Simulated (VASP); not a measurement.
# Ga2PdS2 (P4mm) in VASP: single point with PBE

Aim: the single point of Ga2PdS2 with PBE.

Program: VASP 6.6.1. These are calculated values, not measurements. Logs are shortened: lines on timing, memory, paths and dates and some standing lists are left out, and cuts for length are marked.

## Step 1: The cell of the first run

Symmetry: P4mm, No. 99, tetragonal system. Conventional cell: a = 4.394 Å, b = 4.394 Å, c = 5.495 Å, α = 90.00°, β = 90.00°, γ = 90.00°. Ga (site symmetry 2mm) has 2 Pd at 2.50 Å and 4 S at 2.56 to 2.78 Å and 4 Ga at 3.11 Å within 3.3 Å. Within 3.3 Å of Pd (site symmetry 4mm) lie 4 Ga at 2.50 Å and 4 S at 3.15 Å. S (site symmetry 4mm) has 2 S at 2.48 to 3.01 Å and 4 Ga at 2.56 Å within 3.3 Å. S (site symmetry 4mm) has 2 S at 2.48 to 3.01 Å and 4 Ga at 2.78 Å and 4 Pd at 3.15 Å within 3.3 Å.

The cell was generated, and may not be a known phase.

## Step 2: Single point, PBE

File INCAR:

```
SYSTEM = Ga2PdS2
PREC = Accurate
ENCUT = 500
EDIFF = 1E-6
ISMEAR = 0
SIGMA = 0.15
LREAL = .FALSE.
LASPH = .TRUE.
NELM = 120
ALGO = Normal
ISIF = 2
LWAVE = .FALSE.
LCHARG = .FALSE.
GGA = PE
NBANDS = 32
GGA_COMPAT = .FALSE.
```

File KPOINTS:

```
Automatic mesh
0
G
  3 3 2
  0 0 0
```

File POSCAR:

```
Ga2PdS2
1.0
    4.3935342348      0.0000000000      0.0000000000
    0.0000000000      4.3935342348      0.0000000000
    0.0000000000      0.0000000000      5.4945573248
Ga Pd S
2 1 2
Direct
    0.5000000000      0.0000000000      0.2120629592
    0.0000000000      0.5000000000      0.2120629592
    0.5000000000      0.5000000000      0.4288641521
    0.0000000000      0.0000000000     -0.0259766861
    0.0000000000      0.0000000000      0.5226081157
```

Potentials or basis: VASP PAW PBE potentials, release 64 (Ga_d, Pd, S).

The run is started by

```console
> cat potpaw_PBE.64/Ga_d/POTCAR potpaw_PBE.64/Pd/POTCAR potpaw_PBE.64/S/POTCAR > POTCAR
> mpirun -np 1 vasp_std > vasp.out
```

OUTCAR:

```text
SYSTEM = Ga2PdS2
   PREC = Accurate
   ENCUT = 500
   EDIFF = 1E-6
   ISMEAR = 0
   LREAL = .FALSE.
   LASPH = .TRUE.
   NELM = 120
   ISIF = 2
   GGA = PE

 ion  position               nearest neighbor table
   1  0.500  0.000  0.212-   3 2.50   3 2.50   4 2.56   4 2.56   5 2.78   5 2.78
   2  0.000  0.500  0.212-   3 2.50   3 2.50   4 2.56   4 2.56   5 2.78   5 2.78
   3  0.500  0.500  0.429-   1 2.50   2 2.50   1 2.50   2 2.50
   4  0.000  0.000  0.974-   5 2.48   2 2.56   1 2.56   2 2.56   1 2.56
   5  0.000  0.000  0.523-   4 2.48   2 2.78   1 2.78   2 2.78   1 2.78

  LATTYP: Found a simple tetragonal cell.
 ALAT       =     4.3935342348
 C/A-ratio  =     1.2506007763

  Lattice vectors:

 A1 = (   4.3935342348,   0.0000000000,   0.0000000000)
 A2 = (   0.0000000000,   4.3935342348,   0.0000000000)
 A3 = (   0.0000000000,   0.0000000000,   5.4945573248)

Analysis of symmetry for initial positions (statically):
=====================================================================
 Subroutine PRICEL returns:
 Original cell was already a primitive cell.

 Routine SETGRP: Setting up the symmetry group for a
 simple tetragonal supercell.

 Subroutine GETGRP returns: Found  8 space group operations
 (whereof  8 operations were pure point group operations)
 out of a pool of 16 trial point group operations.

The static configuration has the point symmetry C_4v.

Analysis of symmetry for dynamics (positions and initial velocities):
=====================================================================
 Subroutine PRICEL returns:
 Original cell was already a primitive cell.

 Routine SETGRP: Setting up the symmetry group for a
 simple tetragonal supercell.

 Subroutine GETGRP returns: Found  8 space group operations
 (whereof  8 operations were pure point group operations)
 out of a pool of 16 trial point group operations.

The dynamic configuration has the point symmetry C_4v.

 Subroutine INISYM returns: Found  8 space group operations
 (whereof  8 operations are pure point group operations),
 and found     1 'primitive' translations

----------------------------------------------------------------------------------------

                                     Primitive cell

  volume of cell :     106.0622

  direct lattice vectors                    reciprocal lattice vectors
     4.393534235  0.000000000  0.000000000     0.227607194  0.000000000  0.000000000
     0.000000000  4.393534235  0.000000000     0.000000000  0.227607194  0.000000000
     0.000000000  0.000000000  5.494557325     0.000000000  0.000000000  0.181998283

  length of vectors
     4.393534235  4.393534235  5.494557325     0.227607194  0.227607194  0.181998283

  position of ions in fractional coordinates (direct lattice)
     0.500000000  0.000000000  0.212062959
     0.000000000  0.500000000  0.212062959
     0.500000000  0.500000000  0.428864152
     0.000000000  0.000000000  0.974023314
     0.000000000  0.000000000  0.522608116

  ion indices of the primitive-cell ions
   primitive index   ion index
                 1           1
                 2           2
                 3           3
                 4           4
                 5           5

----------------------------------------------------------------------------------------

 KPOINTS: Automatic mesh

Automatic generation of k-mesh.
 Grid dimensions read from file:
 generate k-points for:    3    3    2

 Generating k-lattice:

  Cartesian coordinates                     Fractional coordinates (reciprocal lattice)
     0.075869065  0.000000000  0.000000000     0.333333333  0.000000000  0.000000000
     0.000000000  0.075869065  0.000000000     0.000000000  0.333333333  0.000000000
     0.000000000  0.000000000  0.090999142     0.000000000  0.000000000  0.500000000

  Length of vectors
     0.075869065  0.075869065  0.090999142

  Shift w.r.t. Gamma in fractional coordinates (k-lattice)
     0.000000000  0.000000000  0.000000000

 Subroutine IBZKPT returns following result:
 ===========================================

 Found      6 irreducible k-points:

 Following reciprocal coordinates:
            Coordinates               Weight
  0.000000  0.000000  0.000000      1.000000
  0.333333  0.000000  0.000000      4.000000
  0.333333  0.333333  0.000000      4.000000
  0.000000  0.000000  0.500000      1.000000
  0.333333  0.000000  0.500000      4.000000
  0.333333  0.333333  0.500000      4.000000
   k-points           NKPTS =      6   k-points in BZ     NKDIM =      6   number of bands    NBANDS=     32
   number of dos      NEDOS =    301   number of ions     NIONS =      5
   total plane-waves  NPLWV =  40960
   dimension x,y,z NGX =    32 NGY =   32 NGZ =   40
   dimension x,y,z NGXF=    64 NGYF=   64 NGZF=   80
   ions per type =               2   1   2
   NGX,Y,Z   is equivalent  to a cutoff of  12.11, 12.11, 12.10 a.u.
   NGXF,Y,Z  is equivalent  to a cutoff of  24.22, 24.22, 24.21 a.u.
 SYSTEM =  Ga2PdS2
   PREC   = accura    normal or accurate (medium, high low for compatibility)
   ISTART =      0    job   : 0-new  1-cont  2-samecut
   ICHARG =      2    charge: 1-file 2-atom 10-const
   ISPIN  =      1    spin polarized calculation?
   LNONCOLLINEAR =      F non collinear calculations
   LSORBIT =      F    spin-orbit coupling
   LASPH  =      T    aspherical Exc in radial PAW
   ENCUT  =  500.0 eV  36.75 Ry    6.06 a.u.   8.01  8.01 10.02*2*pi/ulx,y,z
   NELM   =    120;   NELMIN=  2; NELMDL= -5     # of ELM steps
   EDIFF  = 0.1E-05   stopping-criterion for ELM
   LREAL  =      F    real-space projection
   EDIFFG = 0.1E-04   stopping-criterion for IOM
   NSW    =      0    number of steps for IOM
   IBRION =     -1    ionic relax: 0-MD 1-quasi-New 2-CG
   NFREE  =      0    steps in history (QN), initial steepest desc. (CG)
   ISIF   =      2    stress and relaxation
   ISYM   =      2    0-nonsym 1-usesym 2-fastsym
   POTIM  = 0.5000    time-step for ionic-motion
   TEBEG  =    0.0;   TEEND  =   0.0 temperature during run
   PSTRESS=    0.0 pullay stress
   NELECT =      48.0000    total number of electrons
   NUPDOWN=      -1.0000    fix difference up-down
   EMIN   =  10.00;   EMAX   =-10.00  energy-range for DOS
   EFERMI =   0.00;   METHOD = LEGACY
   ISMEAR =     0;   SIGMA  =   0.15  broadening in eV -4-tet -1-fermi 0-gaus
   EFERMI_NEDOS =   21; number of points for ismear=-14 and -15
   IALGO  =     38    algorithm
   IMIX   =      4    mixing-type and parameters
     AMIX     =   0.40;   BMIX     =  1.00
     AMIX_MAG =   1.60;   BMIX_MAG =  1.00
  volume/ion in A,a.u.               =      21.21       143.15
  Fermi-wavevector in a.u.,A,eV,Ry     =   1.256903  2.375202 21.494544  1.579804
  Thomas-Fermi vector in A             =   2.390588
   LORBIT       =      0    0 simple, 1 ext, 2 COOP (PROOUT), +10 PAW based schemes
   GGA     = PE    functional components
   LHFCALC =     F    Hartree Fock is set to
   AEXX    =    0.0000 exact exchange contribution
   IVDW    =     0    specifies the selected vdW correction
   LEPSILON=     F    determine dielectric tensor
   LRPA    =     F    only Hartree local field effects (RPA)
 non-spin polarized calculation
 Gauss-broadening in eV      SIGMA  =   0.15
  energy-cutoff  :      500.00
  volume of cell :      106.06
 maximum number of plane-waves:      2700
   NGX = 17   NGY = 17   NGZ = 21

 number of electron      48.0000024 magnetization

 Free energy of the ion-electron system (eV)
  ---------------------------------------------------
  ext. energy  EPLUGINS =         0.00000000
  ---------------------------------------------------
  free energy    TOTEN  =       -19.75380508 eV

  energy without entropy =      -19.72532465  energy(sigma->0) =      -19.73956487

 E-fermi :   4.9845     XC(G=0):  -9.7993

 val. band max:        4.8695388102   @ k =   0.0000   0.0000   0.5000
 cond. band min:       4.9957174184   @ k =   0.3333   0.3333   0.0000
 fundamental gap:      0.1261786082
 Fermi energy:         4.9844773186

 k-point     1 :       0.0000    0.0000    0.0000
  band No.  band energies     occupation
      1     -10.5564      2.00000
      2     -10.1448      2.00000
      3     -10.0991      2.00000
      4     -10.0991      2.00000
      5     -10.0788      2.00000
      6     -10.0032      2.00000
[... 24 lines left out ...]
     31      10.2438      0.00000
     32      10.2438      0.00000

 k-point     2 :       0.3333    0.0000    0.0000
  band No.  band energies     occupation
      1     -10.4022      2.00000
      2     -10.1256      2.00000
      3     -10.0891      2.00000
      4     -10.0820      2.00000
      5     -10.0499      2.00000
      6     -10.0351      2.00000
[... 24 lines left out ...]
     31       9.8985      0.00000
     32      10.5176      0.00000

 k-point     3 :       0.3333    0.3333    0.0000
  band No.  band energies     occupation
      1     -10.3107      2.00000
      2     -10.1507      2.00000
      3     -10.0907      2.00000
      4     -10.0689      2.00000
      5     -10.0517      2.00000
      6     -10.0407      2.00000
[... 24 lines left out ...]
     31      10.3949      0.00000
     32      11.0577      0.00000

 k-point     4 :       0.0000    0.0000    0.5000
  band No.  band energies     occupation
      1     -10.4020      2.00000
      2     -10.1448      2.00000
      3     -10.1001      2.00000
      4     -10.1001      2.00000
      5     -10.0726      2.00000
      6     -10.0028      2.00000
[... 24 lines left out ...]
     31      11.8588      0.00000
     32      11.9336      0.00000

 k-point     5 :       0.3333    0.0000    0.5000
  band No.  band energies     occupation
      1     -10.3154      2.00000
      2     -10.1462      2.00000
      3     -10.0899      2.00000
      4     -10.0820      2.00000
      5     -10.0436      2.00000
      6     -10.0349      2.00000
[... 24 lines left out ...]
     31      10.6373      0.00000
     32      11.0420      0.00000

 k-point     6 :       0.3333    0.3333    0.5000
  band No.  band energies     occupation
      1     -10.3525      2.00000
      2     -10.1350      2.00000
      3     -10.0797      2.00000
      4     -10.0687      2.00000
      5     -10.0523      2.00000
      6     -10.0410      2.00000
[... 24 lines left out ...]
     31      10.7588      0.00000
     32      11.8977      0.00000

------------------------ aborting loop because EDIFF is reached ----------------------------------------

  FORCE on cell =-STRESS in cart. coord.  units (eV):
  Direction    XX          YY          ZZ          XY          YZ          ZX
  --------------------------------------------------------------------------------------
  -------------------------------------------------------------------------------------
  Total        0.0593766      0.0593766     -0.1072703      0.0000000      0.0000000     -0.0000000
  in kB        0.8969436      0.8969436     -1.6204272      0.0000000      0.0000000     -0.0000000
  external PRESSURE =       0.0578200 kB  Pullay stress =       0.0000000 kB

 VOLUME and BASIS-vectors are now :
 -----------------------------------------------------------------------------
  energy-cutoff  :      500.00
  volume of cell :      106.06
      direct lattice vectors                 reciprocal lattice vectors
     4.393534235  0.000000000  0.000000000     0.227607194  0.000000000  0.000000000
     0.000000000  4.393534235  0.000000000     0.000000000  0.227607194  0.000000000
     0.000000000  0.000000000  5.494557325     0.000000000  0.000000000  0.181998283

 POSITION                                       TOTAL-FORCE (eV/Angst)
 -----------------------------------------------------------------------------------
      2.19677      0.00000      1.16519         0.000000     -0.000000     -0.023599
      0.00000      2.19677      1.16519         0.000000     -0.000000     -0.023599
      2.19677      2.19677      2.35642         0.000000      0.000000      0.049472
      0.00000      0.00000      5.35183         0.000000     -0.000000      0.013465
      0.00000      0.00000      2.87150         0.000000     -0.000000     -0.015739
 -----------------------------------------------------------------------------------
    total drift:                                0.000000      0.000000     -0.000167

  FREE ENERGIE OF THE ION-ELECTRON SYSTEM (eV)
  ---------------------------------------------------
  free  energy   TOTEN  =       -19.7538050849 eV

  energy  without entropy=      -19.7253246549  energy(sigma->0) =      -19.73956487
```

Run time: 22 s. Hardware: 1 thread of Intel Xeon 8481C, shared host; peak memory 0.2 GiB.

Results:

| Property | Result |
| --- | --- |
| Free energy | -19.7538 eV |
| Pressure | 0.0 GPa |
| Largest force | 0.049 eV/Å |
| Band gap on the k mesh | zero (bands 24 and 25 overlap by 0.94 eV) |

Forces in eV/Å, atoms in the order of the input:
```
Ga   0.000  0.000 -0.024
Ga   0.000  0.000 -0.024
Pd   0.000  0.000  0.049
S    0.000  0.000  0.013
S    0.000  0.000 -0.016
```

Caveat: the k points lie up to 0.57 Å⁻¹ apart, too coarse for converged energies and pressures of a metal.

The gap in the log of VASP goes by the Fermi energy; the results here count the filled bands.